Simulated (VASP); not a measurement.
# SnO (P4/nmm) in VASP: single point with PBE

Aim: the single point of SnO with PBE.

Program: VASP 6.6.1. These are calculated values, not measurements. Logs are shortened: lines on timing, memory, paths and dates and some standing lists are left out, and cuts for length are marked.

## Step 1: The cell of the first run

The structure is tetragonal, space group P4/nmm (No. 129). The conventional cell has a = 3.763 Å, b = 3.763 Å, c = 4.435 Å, α = 90.00°, β = 90.00°, γ = 90.00°. Within 2.9 Å of Sn (site symmetry 4mm) lie 4 O at 2.21 Å. Within 2.9 Å of O (site symmetry -4m2) lie 4 Sn at 2.21 Å and 4 O at 2.66 Å.

## Step 2: Single point, PBE

INCAR reads:

```
SYSTEM = SnO
  PREC = Accurate
  ENCUT = 1340
  EDIFF = 1E-6
  ISMEAR = -1
  SIGMA = 0.1
  LREAL = .False.
  LASPH = .True.
  NELM = 120
  ALGO = Normal
  ISIF = 2
  LWAVE = .False.
  LCHARG = .False.
  GGA = PE
  NBANDS = 28
  GGA_COMPAT = .False.
```

KPOINTS reads:

```
Automatic mesh
0
Gamma
  6 6 6
  0 0 0
```

POSCAR reads:

```
SnO
1.0
    3.7632874833      0.0000000000      0.0000000000
    0.0000000000      3.7632874833      0.0000000000
    0.0000000000      0.0000000000      4.4354114466
Sn O
2 2
Direct
    0.5000000000      0.0000000000      0.2620923668
    0.0000000000      0.5000000000      0.7379076332
    0.0000000000      0.0000000000      0.0000000000
    0.5000000000      0.5000000000      0.0000000000
```

Potentials or basis: VASP PAW PBE potentials, release 64 (Sn_d, O_h).

Run with:

```sh
$ cat potpaw_PBE.64/Sn_d/POTCAR potpaw_PBE.64/O_h/POTCAR > POTCAR
$ mpirun -np 1 vasp_std > vasp.out
```

OUTCAR:

```text
SYSTEM = SnO
   PREC = Accurate
   ENCUT = 1340
   EDIFF = 1E-6
   ISMEAR = -1
   LREAL = .False.
   LASPH = .True.
   NELM = 120
   ISIF = 2
   GGA = PE

 ion  position               nearest neighbor table
   1  0.500  0.000  0.262-   3 2.21   4 2.21   4 2.21   3 2.21   2 3.40   2 3.40   2 3.40   2 3.40
                             2 3.53   2 3.53   2 3.53   2 3.53
   2  0.000  0.500  0.738-   3 2.21   4 2.21   3 2.21   4 2.21   1 3.40   1 3.40   1 3.40   1 3.40
                             1 3.53   1 3.53   1 3.53   1 3.53
   3  0.000  0.000  0.000-   1 2.21   2 2.21   2 2.21   1 2.21
   4  0.500  0.500  0.000-   1 2.21   2 2.21   1 2.21   2 2.21

  LATTYP: Found a simple tetragonal cell.
 ALAT       =     3.7632874833
 C/A-ratio  =     1.1786002176

  Lattice vectors:

 A1 = (   3.7632874833,   0.0000000000,   0.0000000000)
 A2 = (   0.0000000000,   3.7632874833,   0.0000000000)
 A3 = (   0.0000000000,   0.0000000000,   4.4354114466)

Analysis of symmetry for initial positions (statically):
=====================================================================
 Subroutine PRICEL returns:
 Original cell was already a primitive cell.

 Routine SETGRP: Setting up the symmetry group for a
 simple tetragonal supercell.

 Subroutine GETGRP returns: Found 16 space group operations
 (whereof  8 operations were pure point group operations)
 out of a pool of 16 trial point group operations.

The static configuration has the point symmetry D_2d.
 The point group associated with its full space group is D_4h.

Analysis of symmetry for dynamics (positions and initial velocities):
=====================================================================
 Subroutine PRICEL returns:
 Original cell was already a primitive cell.

 Routine SETGRP: Setting up the symmetry group for a
 simple tetragonal supercell.

 Subroutine GETGRP returns: Found 16 space group operations
 (whereof  8 operations were pure point group operations)
 out of a pool of 16 trial point group operations.

The dynamic configuration has the point symmetry D_2d.
 The point group associated with its full space group is D_4h.

 Subroutine INISYM returns: Found 16 space group operations
 (whereof  8 operations are pure point group operations),
 and found     1 'primitive' translations

----------------------------------------------------------------------------------------

                                     Primitive cell

  volume of cell :      62.8158

  direct lattice vectors                    reciprocal lattice vectors
[... 91 lines left out ...]
   EDIFF  = 0.1E-05   stopping-criterion for ELM
   LREAL  =      F    real-space projection
   EDIFFG = 0.1E-04   stopping-criterion for IOM
   NSW    =      0    number of steps for IOM
   IBRION =     -1    ionic relax: 0-MD 1-quasi-New 2-CG
   NFREE  =      0    steps in history (QN), initial steepest desc. (CG)
   ISIF   =      2    stress and relaxation
   ISYM   =      2    0-nonsym 1-usesym 2-fastsym
   POTIM  = 0.5000    time-step for ionic-motion
   TEBEG  =    0.0;   TEEND  =   0.0 temperature during run
   PSTRESS=    0.0 pullay stress
   NELECT =      40.0000    total number of electrons
   NUPDOWN=      -1.0000    fix difference up-down
   EMIN   =  10.00;   EMAX   =-10.00  energy-range for DOS
   EFERMI =   0.00;   METHOD = LEGACY
   ISMEAR =    -1;   SIGMA  =   0.10  broadening in eV -4-tet -1-fermi 0-gaus
   EFERMI_NEDOS =   21; number of points for ismear=-14 and -15
   IALGO  =     38    algorithm
   IMIX   =      4    mixing-type and parameters
     AMIX     =   0.40;   BMIX     =  1.00
     AMIX_MAG =   1.60;   BMIX_MAG =  1.00
  volume/ion in A,a.u.               =      15.70       105.98
  Fermi-wavevector in a.u.,A,eV,Ry     =   1.408441  2.661567 26.989951  1.983705
  Thomas-Fermi vector in A             =   2.530598
   LORBIT       =      0    0 simple, 1 ext, 2 COOP (PROOUT), +10 PAW based schemes
   GGA     = PE    functional components
   LHFCALC =     F    Hartree Fock is set to
   AEXX    =    0.0000 exact exchange contribution
   IVDW    =     0    specifies the selected vdW correction
   LEPSILON=     F    determine dielectric tensor
   LRPA    =     F    only Hartree local field effects (RPA)
 non-spin polarized calculation
  energy-cutoff  :     1340.00
  volume of cell :       62.82
 maximum number of plane-waves:      7019
 NGX is ok and might be reduce to    48

 number of electron      40.0000000 magnetization

 Free energy of the ion-electron system (eV)
  ---------------------------------------------------
  ext. energy  EPLUGINS =         0.00000000
  ---------------------------------------------------
  free energy    TOTEN  =       -22.49306282 eV

  energy without entropy =      -22.48123369  energy(sigma->0) =      -22.48714826

 E-fermi :   8.7495     XC(G=0): -10.9059

 val. band max:        8.7339850736   @ k =   0.0000   0.0000   0.1667
 cond. band min:       8.8100957473   @ k =   0.0000   0.0000   0.0000
 fundamental gap:      0.0761106737
 Fermi energy:         8.7494557141

 k-point     1 :       0.0000    0.0000    0.0000
  band No.  band energies     occupation
      1     -13.4408      2.00000
      2     -12.9908      2.00000
      3     -12.9908      2.00000
      4     -12.9502      2.00000
      5     -12.9371      2.00000
      6     -12.9331      2.00000
[... 733 lines left out ...]
     27      18.1581      0.00000
     28      18.1581      0.00000

 [... further k-points ...]

------------------------ aborting loop because EDIFF is reached ----------------------------------------

  FORCE on cell =-STRESS in cart. coord.  units (eV):
  Direction    XX          YY          ZZ          XY          YZ          ZX
  --------------------------------------------------------------------------------------
  -------------------------------------------------------------------------------------
  Total        3.2395882      3.2395882      3.2521720      0.0000000     -0.0000000      0.0000000
  in kB       82.6288451     82.6288451     82.9498073      0.0000000     -0.0000000      0.0000000
  external PRESSURE =      82.7358325 kB  Pullay stress =       0.0000000 kB

 VOLUME and BASIS-vectors are now :
 -----------------------------------------------------------------------------
  energy-cutoff  :     1340.00
  volume of cell :       62.82
      direct lattice vectors                 reciprocal lattice vectors
     3.763287483  0.000000000  0.000000000     0.265725115  0.000000000  0.000000000
     0.000000000  3.763287483  0.000000000     0.000000000  0.265725115  0.000000000
     0.000000000  0.000000000  4.435411447     0.000000000  0.000000000  0.225458227

 POSITION                                       TOTAL-FORCE (eV/Angst)
 -----------------------------------------------------------------------------------
      1.88164      0.00000      1.16249         0.000000      0.000000      0.084298
      0.00000      1.88164      3.27292         0.000000      0.000000     -0.084298
      0.00000      0.00000      0.00000         0.000000      0.000000     -0.000000
      1.88164      1.88164      0.00000         0.000000      0.000000     -0.000000
 -----------------------------------------------------------------------------------
    total drift:                                0.000000      0.000000      0.000000

  FREE ENERGIE OF THE ION-ELECTRON SYSTEM (eV)
  ---------------------------------------------------
  free  energy   TOTEN  =       -22.4930628208 eV

  energy  without entropy=      -22.4812336928  energy(sigma->0) =      -22.48714826
```

OSZICAR:

```text
N       E                     dE             d eps       ncg     rms          rms(c)
DAV:   1     0.591903474199E+03    0.59190E+03   -0.34162E+04  2304   0.412E+03
DAV:   2     0.965274121341E+02   -0.49538E+03   -0.47796E+03  2256   0.870E+02
DAV:   3    -0.146981784272E+02   -0.11123E+03   -0.10727E+03  2736   0.249E+02
DAV:   4    -0.256889969073E+02   -0.10991E+02   -0.10789E+02  2772   0.739E+01
DAV:   5    -0.260079968663E+02   -0.31900E+00   -0.31834E+00  2444   0.131E+01    0.117E+01
DAV:   6    -0.224761878399E+02    0.35318E+01   -0.13830E+01  3732   0.436E+01    0.481E+00
DAV:   7    -0.225143089332E+02   -0.38121E-01   -0.19321E+00  2512   0.855E+00    0.255E+00
DAV:   8    -0.225019690390E+02    0.12340E-01   -0.31010E-01  3184   0.408E+00    0.838E-01
DAV:   9    -0.224921093183E+02    0.98597E-02   -0.48080E-02  3704   0.244E+00    0.242E-01
DAV:  10    -0.224932847501E+02   -0.11754E-02   -0.67390E-03  3016   0.800E-01    0.123E-01
DAV:  11    -0.224930434144E+02    0.24134E-03   -0.13417E-03  3620   0.374E-01    0.172E-02
DAV:  12    -0.224930711120E+02   -0.27698E-04   -0.24032E-04  2332   0.977E-02    0.298E-02
DAV:  13    -0.224930637327E+02    0.73793E-05   -0.18053E-05  2792   0.355E-02    0.767E-03
DAV:  14    -0.224930626646E+02    0.10682E-05   -0.47232E-06  2516   0.193E-02    0.212E-03
DAV:  15    -0.224930628208E+02   -0.15624E-06   -0.56757E-07  1156   0.519E-03
   1 F= -.22493063E+02 E0= -.22487148E+02  d E =-.118291E-01
```

stdout:

```text
POSCAR found type information on POSCAR SnO
 POSCAR found :  2 types and       4 ions
 scaLAPACK will be used
 LDA part: xc-table for (Slater+PW92), standard interpolation
 POSCAR, INCAR and KPOINTS ok, starting setup
 FFT: planning ... GRIDC
 FFT: planning ... GRID_SOFT
 FFT: planning ... GRID
 WAVECAR not read
 entering main loop
```

Wall time 5.1 min (1 thread of AMD EPYC 7R43 (Zen 3), shared host); peak memory 0.45 GiB.

Results:

```
Free energy            : -22.4931 eV
Pressure               : 8.3 GPa
Largest force          : 0.084 eV/Å
Band gap on the k mesh : zero (bands 20 and 21 overlap by 0.67 eV)
```

Forces on the atoms (eV/Å):
```
Sn   0.000  0.000  0.084
Sn   0.000  0.000 -0.084
O    0.000  0.000  0.000
O    0.000  0.000  0.000
```

Levels at points of the mesh, in eV from the Fermi level:
```
           k point  band 18  band 19  band 20  band 21  band 22  band 23
(0.00, 0.00, 0.00)    -3.26    -3.26     0.06     2.69     4.17     4.17
(0.50, 0.00, 0.00)    -5.02    -3.07    -3.07     3.76     3.76     5.73
(0.50, 0.50, 0.00)    -2.58    -1.97    -1.97    -0.61    -0.61     4.67
(0.00, 0.00, 0.50)    -3.27    -2.29    -2.24     1.85     2.25     2.25
(0.50, 0.00, 0.50)    -4.93    -1.82    -1.82     3.14     3.14     5.00
(0.50, 0.50, 0.50)    -3.24    -2.59    -2.59     2.11     2.11     5.01
```

Caveat: the cell stands under pressure; semilocal functionals underestimate gaps, and a narrow one can read as zero; spin-orbit coupling is left out, which moves the levels of the heavy elements.

The gap in the log of VASP goes by the Fermi energy; the results here count the filled bands.